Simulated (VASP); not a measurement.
# GaBAsN (an interface model) in VASP: single point with PBEsol

Aim: the single point of GaBAsN (an interface model) with PBEsol.

All numbers are computed with VASP 6.6.1; they aren't measurements. Logs are shortened: lines on timing, memory, paths and dates and some standing lists are left out, and cuts for length are marked.

## (1) The cell of the first run

The cell holds layers of an interface, 16 atoms: a = 3.371 Å, b = 4.768 Å, c = 12.984 Å, α = 90.00°, β = 90.00°, γ = 90.00°.

## (2) Single point, PBEsol

The input, INCAR:

```
PREC = Accurate
ENCUT = 520
EDIFF = 1E-6
ISMEAR = 0
SIGMA = 0.03
LREAL = Auto
LASPH = T
NELM = 100
ALGO = Fast
ISIF = 2
LWAVE = F
LCHARG = F
GGA = PS
NBANDS = 66
```

The input, KPOINTS:

```
regular mesh
0
Gamma
  8 6 2
```

The input, POSCAR:

```
GaBAsN
1.0
    3.3712906222      0.0000000000      0.0000000000
    0.0000000000      4.7677249860      0.0000000000
    0.0000000000      0.0000000000     12.9842476174
B As Ga N
4 4 4 4
Direct
    0.0000000000     -0.0536955774     -0.0147229589
    0.5000000000      0.4505135841      0.1352206156
    1.0000000000     -0.0494864159      0.2542426136
    0.5000000000      0.4463044226      0.4041861882
    0.5000000000      0.2014426541      0.0058147371
    0.0000000000      0.7009514531      0.1239895191
    0.5000000000      0.2009514531      0.2654737101
    0.0000000000      0.7014426541      0.3836484921
    1.0000000000      0.0520900016      0.5184820754
    0.5000000000      0.5569988395      0.6314459664
    1.0000000000      0.0569988395      0.7580172628
    0.5000000000      0.5520900016      0.8709811538
    0.5000000000      0.2948738180      0.5100831575
    1.0000000000      0.7968252270      0.6391950949
    0.5000000000      0.2968252270      0.7502681343
    1.0000000000      0.7948738180      0.8793800717
```

Potentials or basis: VASP PAW PBE potentials, release 64 (B, As, Ga_d, N).

Run with:

```
$ cat potpaw_PBE.64/B/POTCAR potpaw_PBE.64/As/POTCAR potpaw_PBE.64/Ga_d/POTCAR potpaw_PBE.64/N/POTCAR > POTCAR
$ mpirun -np 1 vasp_std > vasp.out
```

OUTCAR:

```text
PREC = Accurate
   ENCUT = 520
   EDIFF = 1E-6
   ISMEAR = 0
   LREAL = Auto
   LASPH = T
   NELM = 100
   ISIF = 2
   GGA = PS

 ion  position               nearest neighbor table
   1  0.000  0.946  0.985-  16 1.55   5 2.10   5 2.10   6 2.15
   2  0.500  0.451  0.135-   5 2.06   7 2.07   6 2.07   6 2.07
   3  0.000  0.951  0.254-   8 2.06   6 2.07   7 2.07   7 2.07
   4  0.500  0.446  0.404-  13 1.55   8 2.10   8 2.10   7 2.15
   5  0.500  0.201  0.006-   2 2.06   1 2.10   1 2.10  12 2.42
   6  0.000  0.701  0.124-   3 2.07   2 2.07   2 2.07   1 2.15
[... 8 lines left out ...]
  15  0.500  0.297  0.750-  10 1.98  12 1.98  11 2.04  11 2.04
  16  0.000  0.795  0.879-   1 1.55  11 2.01  12 2.05  12 2.05

  LATTYP: Found a simple orthorhombic cell.
 ALAT       =     3.3712906222
 B/A-ratio  =     1.4142135818
 C/A-ratio  =     3.8514174755

  Lattice vectors:

 A1 = (   3.3712906222,   0.0000000000,   0.0000000000)
 A2 = (   0.0000000000,   4.7677249860,   0.0000000000)
 A3 = (   0.0000000000,   0.0000000000,  12.9842476174)

Analysis of symmetry for initial positions (statically):
=====================================================================
 Subroutine PRICEL returns:
 Original cell was already a primitive cell.

 Routine SETGRP: Setting up the symmetry group for a
 simple orthorhombic supercell.

 Subroutine GETGRP returns: Found  4 space group operations
 (whereof  2 operations were pure point group operations)
 out of a pool of  8 trial point group operations.

The static configuration has the point symmetry C_1h.
 The point group associated with its full space group is C_2v.

Analysis of symmetry for dynamics (positions and initial velocities):
=====================================================================
 Subroutine PRICEL returns:
 Original cell was already a primitive cell.

 Routine SETGRP: Setting up the symmetry group for a
 simple orthorhombic supercell.

 Subroutine GETGRP returns: Found  4 space group operations
 (whereof  2 operations were pure point group operations)
 out of a pool of  8 trial point group operations.

The dynamic configuration has the point symmetry C_1h.
 The point group associated with its full space group is C_2v.

 Subroutine INISYM returns: Found  4 space group operations
 (whereof  2 operations are pure point group operations),
 and found     1 'primitive' translations

----------------------------------------------------------------------------------------

                                     Primitive cell

  volume of cell :     208.7008

  direct lattice vectors                    reciprocal lattice vectors
     3.371290622  0.000000000  0.000000000     0.296622306  0.000000000  0.000000000
     0.000000000  4.767724986  0.000000000     0.000000000  0.209743641  0.000000000
     0.000000000  0.000000000 12.984247617     0.000000000  0.000000000  0.077016399

  length of vectors
     3.371290622  4.767724986 12.984247617     0.296622306  0.209743641  0.077016399

  position of ions in fractional coordinates (direct lattice)
     0.000000000  0.946304423  0.985277041
     0.500000000  0.450513584  0.135220616
     0.000000000  0.950513584  0.254242614
     0.500000000  0.446304423  0.404186188
     0.500000000  0.201442654  0.005814737
     0.000000000  0.700951453  0.123989519
[... 8 lines left out ...]
     0.500000000  0.296825227  0.750268134
     0.000000000  0.794873818  0.879380072

  ion indices of the primitive-cell ions
   primitive index   ion index
                 1           1
                 2           2
                 3           3
                 4           4
                 5           5
                 6           6
[... 8 lines left out ...]
                15          15
                16          16

----------------------------------------------------------------------------------------

 KPOINTS: regular mesh

Automatic generation of k-mesh.
 Grid dimensions read from file:
 generate k-points for:    8    6    2

 Generating k-lattice:

  Cartesian coordinates                     Fractional coordinates (reciprocal lattice)
     0.037077788  0.000000000  0.000000000     0.125000000  0.000000000  0.000000000
     0.000000000  0.034957274  0.000000000     0.000000000  0.166666667  0.000000000
     0.000000000  0.000000000  0.038508200     0.000000000  0.000000000  0.500000000

  Length of vectors
     0.037077788  0.034957274  0.038508200

  Shift w.r.t. Gamma in fractional coordinates (k-lattice)
     0.000000000  0.000000000  0.000000000

 Subroutine IBZKPT returns following result:
 ===========================================

 Found     40 irreducible k-points:

 Following reciprocal coordinates:
            Coordinates               Weight
  0.000000  0.000000  0.000000      1.000000
  0.125000  0.000000  0.000000      2.000000
  0.250000  0.000000  0.000000      2.000000
  0.375000  0.000000  0.000000      2.000000
  0.500000  0.000000  0.000000      1.000000
  0.000000  0.166667  0.000000      2.000000
[... 16 lines left out ...]
  0.250000  0.000000  0.500000      2.000000
  0.375000  0.000000  0.500000      2.000000
 [... further k-points ...]
   k-points           NKPTS =     40   k-points in BZ     NKDIM =     40   number of bands    NBANDS=     66
   number of dos      NEDOS =    301   number of ions     NIONS =     16
   total plane-waves  NPLWV =  98784
   dimension x,y,z NGX =    28 NGY =   36 NGZ =   98
   dimension x,y,z NGXF=    56 NGYF=   72 NGZF=  196
   ions per type =               4   4   4   4
   NGX,Y,Z   is equivalent  to a cutoff of  13.81, 12.55, 12.55 a.u.
   NGXF,Y,Z  is equivalent  to a cutoff of  27.61, 25.11, 25.10 a.u.
 SYSTEM =  unknown system
   PREC   = accura    normal or accurate (medium, high low for compatibility)
   ISTART =      0    job   : 0-new  1-cont  2-samecut
   ICHARG =      2    charge: 1-file 2-atom 10-const
   ISPIN  =      1    spin polarized calculation?
   LNONCOLLINEAR =      F non collinear calculations
   LSORBIT =      F    spin-orbit coupling
   LASPH  =      T    aspherical Exc in radial PAW
   ENCUT  =  520.0 eV  38.22 Ry    6.18 a.u.   6.27  8.86 24.14*2*pi/ulx,y,z
   NELM   =    100;   NELMIN=  2; NELMDL= -5     # of ELM steps
   EDIFF  = 0.1E-05   stopping-criterion for ELM
   LREAL  =      T    real-space projection
   EDIFFG = 0.1E-04   stopping-criterion for IOM
   NSW    =      0    number of steps for IOM
   IBRION =     -1    ionic relax: 0-MD 1-quasi-New 2-CG
   NFREE  =      0    steps in history (QN), initial steepest desc. (CG)
   ISIF   =      2    stress and relaxation
   ISYM   =      2    0-nonsym 1-usesym 2-fastsym
   POTIM  = 0.5000    time-step for ionic-motion
   TEBEG  =    0.0;   TEEND  =   0.0 temperature during run
   PSTRESS=    0.0 pullay stress
   NELECT =     104.0000    total number of electrons
   NUPDOWN=      -1.0000    fix difference up-down
   EMIN   =  10.00;   EMAX   =-10.00  energy-range for DOS
   EFERMI =   0.00;   METHOD = LEGACY
   ISMEAR =     0;   SIGMA  =   0.03  broadening in eV -4-tet -1-fermi 0-gaus
   EFERMI_NEDOS =   21; number of points for ismear=-14 and -15
   IALGO  =     68    algorithm
   IMIX   =      4    mixing-type and parameters
     AMIX     =   0.40;   BMIX     =  1.00
     AMIX_MAG =   1.60;   BMIX_MAG =  1.00
  volume/ion in A,a.u.               =      13.04        88.02
  Fermi-wavevector in a.u.,A,eV,Ry     =   1.297910  2.452694 22.919968  1.684570
  Thomas-Fermi vector in A             =   2.429272
   LORBIT       =      0    0 simple, 1 ext, 2 COOP (PROOUT), +10 PAW based schemes
   GGA     = PS    functional components
   LHFCALC =     F    Hartree Fock is set to
   AEXX    =    0.0000 exact exchange contribution
   IVDW    =     0    specifies the selected vdW correction
   LEPSILON=     F    determine dielectric tensor
   LRPA    =     F    only Hartree local field effects (RPA)
 non-spin polarized calculation
 RMM-DIIS sequential band-by-band and
 Gauss-broadening in eV      SIGMA  =   0.03
  energy-cutoff  :      520.00
  volume of cell :      208.70
 maximum number of plane-waves:      5652
 NGX is ok and might be reduce to    28
   NGX = 13   NGY = 17   NGZ = 49

 number of electron     104.0000013 magnetization

 Free energy of the ion-electron system (eV)
  ---------------------------------------------------
  ext. energy  EPLUGINS =         0.00000000
  ---------------------------------------------------
  free energy    TOTEN  =      -100.53776546 eV

  energy without entropy =     -100.53776546  energy(sigma->0) =     -100.53776546

 E-fermi :   6.3524     XC(G=0): -11.0877

 val. band max:        6.2197617986   @ k =   0.0000   0.0000   0.5000
 cond. band min:       6.5006562576   @ k =   0.0000   0.0000   0.0000
 fundamental gap:      0.2808944590
 Fermi energy:         6.3523886455

 k-point     1 :       0.0000    0.0000    0.0000
  band No.  band energies     occupation
      1     -11.0982      2.00000
      2     -10.8651      2.00000
      3     -10.5022      2.00000
      4     -10.3820      2.00000
      5      -9.2505      2.00000
      6      -9.2286      2.00000
[... 56 lines left out ...]
     63      10.2743      0.00000
     64      10.9077      0.00000

 k-point     2 :       0.1250    0.0000    0.0000
  band No.  band energies     occupation
      1     -11.0195      2.00000
      2     -10.8122      2.00000
      3     -10.4833      2.00000
      4     -10.3787      2.00000
      5      -9.2354      2.00000
      6      -9.2159      2.00000
[... 56 lines left out ...]
     63      10.9167      0.00000
     64      11.0668      0.00000

 k-point     3 :       0.2500    0.0000    0.0000
  band No.  band energies     occupation
      1     -10.8309      2.00000
      2     -10.6925      2.00000
      3     -10.4448      2.00000
      4     -10.3753      2.00000
      5      -9.2046      2.00000
      6      -9.1964      2.00000
[... 1396 lines left out ...]
     63      10.5076      0.00000
     64      10.8165      0.00000

 k-point    24 :       0.3750    0.0000    0.5000
  band No.  band energies     occupation
      1     -10.6475      2.00000
      2     -10.5902      2.00000
      3     -10.4150      2.00000
      4     -10.3817      2.00000
      5      -9.1824      2.00000
      6      -9.1820      2.00000
[... 56 lines left out ...]
     63      10.6972      0.00000
     64      10.7939      0.00000

 [... further k-points ...]

 [bands above 64 left out]

------------------------ aborting loop because EDIFF is reached ----------------------------------------

  FORCE on cell =-STRESS in cart. coord.  units (eV):
  Direction    XX          YY          ZZ          XY          YZ          ZX
  --------------------------------------------------------------------------------------
  -------------------------------------------------------------------------------------
  Total      -11.6692201     -8.6130817     -1.5496514      0.0000000      0.0000000      0.0000000
  in kB      -89.5835433    -66.1218461    -11.8965327      0.0000000      0.0000000      0.0000000
  external PRESSURE =     -55.8673074 kB  Pullay stress =       0.0000000 kB

 VOLUME and BASIS-vectors are now :
 -----------------------------------------------------------------------------
  energy-cutoff  :      520.00
  volume of cell :      208.70
      direct lattice vectors                 reciprocal lattice vectors
     3.371290622  0.000000000  0.000000000     0.296622306  0.000000000  0.000000000
     0.000000000  4.767724986  0.000000000     0.000000000  0.209743641  0.000000000
     0.000000000  0.000000000 12.984247617     0.000000000  0.000000000  0.077016399

 POSITION                                       TOTAL-FORCE (eV/Angst)
 -----------------------------------------------------------------------------------
      0.00000      4.51172     12.79308         0.000000     -0.009469     -0.002989
      1.68565      2.14792      1.75574         0.000000      0.004786      0.004058
      0.00000      4.53179      3.30115         0.000000      0.004786     -0.004058
      1.68565      2.12786      5.24805         0.000000     -0.009469      0.002989
      1.68565      0.96042      0.07550         0.000000      0.008025     -0.018701
      0.00000      3.34194      1.60991         0.000000      0.012031     -0.017820
[... 8 lines left out ...]
      1.68565      1.41518      9.74167         0.000000      0.010221      0.002331
      0.00000      3.78974     11.41809         0.000000     -0.009538     -0.051401
 -----------------------------------------------------------------------------------
    total drift:                                0.000000      0.005824      0.000319

  FREE ENERGIE OF THE ION-ELECTRON SYSTEM (eV)
  ---------------------------------------------------
  free  energy   TOTEN  =      -100.5377654599 eV

  energy  without entropy=     -100.5377654599  energy(sigma->0) =     -100.53776546
```

Wall time 9.8 min (1 thread of Intel Xeon 6975P-C (Granite Rapids), shared host); peak memory 0.52 GiB.

Results:

```
Free energy            : -100.5378 eV
Pressure               : -5.6 GPa
Largest force          : 0.052 eV/Å
Band gap on the k mesh : 0.28 eV (least direct gap 0.29 eV)
```

Forces on the atoms (eV/Å):
```
B    0.000 -0.009 -0.003
B    0.000  0.005  0.004
B    0.000  0.005 -0.004
B    0.000 -0.009  0.003
As   0.000  0.008 -0.019
As   0.000  0.012 -0.018
As   0.000  0.012  0.018
As   0.000  0.008  0.019
Ga   0.000  0.000  0.016
Ga   0.000 -0.016 -0.008
Ga   0.000 -0.016  0.008
Ga   0.000  0.000 -0.016
N    0.000 -0.010  0.051
N    0.000  0.010 -0.002
N    0.000  0.010  0.002
N    0.000 -0.010 -0.051
```

Caveat: the PAW data sets were made with another functional, which shifts forces and pressure a little.
